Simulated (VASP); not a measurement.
A run of VASP 6.6.1 is set up as follows.

Contents of INCAR:

```
SYSTEM = BN
PREC     = Accurate       ! precision mode
ENCUT    = 600            ! plane-wave cutoff, eV
EDIFF    = 1E-7           ! SCF threshold, eV
ISMEAR   = 0              ! smearing method
SIGMA    = 0.02           ! smearing width, eV
LREAL    = .FALSE.        ! projectors in reciprocal space
LASPH    = .TRUE.         ! aspherical terms in the spheres
NELM     = 120            ! most SCF steps
ALGO     = Normal         ! electronic algorithm
ISIF     = 4              ! what is computed and relaxed
LWAVE    = .FALSE.        ! write WAVECAR
LCHARG   = .FALSE.        ! write CHGCAR
GGA      = CA             ! functional
IBRION   = 2              ! ionic algorithm
NSW      = 50             ! ionic steps
EDIFFG   = -0.01          ! ionic threshold
GGA_COMPAT= .FALSE.      
NELMIN   = 4
```

KPOINTS

```
Automatic mesh
0
G
  12 12 6
  0 0 0
```

Contents of POSCAR:

```
BN
1.0
    2.5964829236      0.0000000000      0.0000000000
   -1.2982414618      2.2486201723      0.0000000000
    0.0000000000      0.0000000000      4.2951036689
B N
2 2
Direct
    0.6666666667      0.3333333333      0.9999425727
    0.3333333333      0.6666666667      0.4999425727
    0.6666666667      0.3333333333      0.6250574273
    0.3333333333      0.6666666667      0.1250574273
```

Potentials or basis: VASP PAW LDA potentials, release 64 (B, N).

Run with:

```console
$ cat potpaw_LDA.64/B/POTCAR potpaw_LDA.64/N/POTCAR > POTCAR
$ mpirun -np 1 vasp_std > vasp.out
```

Task: Predict the band gap on the k mesh.

Result: 5.07 eV (least direct gap 7.88 eV).

Final structure:
```cif
data_structure
_symmetry_space_group_name_H-M 'P 1'
_symmetry_Int_Tables_number 1
_cell_length_a 2.5966
_cell_length_b 2.5966
_cell_length_c 4.2948
_cell_angle_alpha 90.000
_cell_angle_beta 90.000
_cell_angle_gamma 120.000
_cell_volume 25.08
loop_
_atom_site_label
_atom_site_type_symbol
_atom_site_fract_x
_atom_site_fract_y
_atom_site_fract_z
_atom_site_occupancy
B1 B 0.66667 0.33333 0.00005 1
B2 B 0.33333 0.66667 0.50005 1
N1 N 0.66667 0.33333 0.62495 1
N2 N 0.33333 0.66667 0.12495 1
```

A k mesh can miss the band edges.

Run time: the LDA cell relaxation behind this (4 atoms in its input) needed 35 s of wall time on one MPI rank of Intel Xeon (Emerald Rapids). The host was shared with other jobs, which can slow a run.
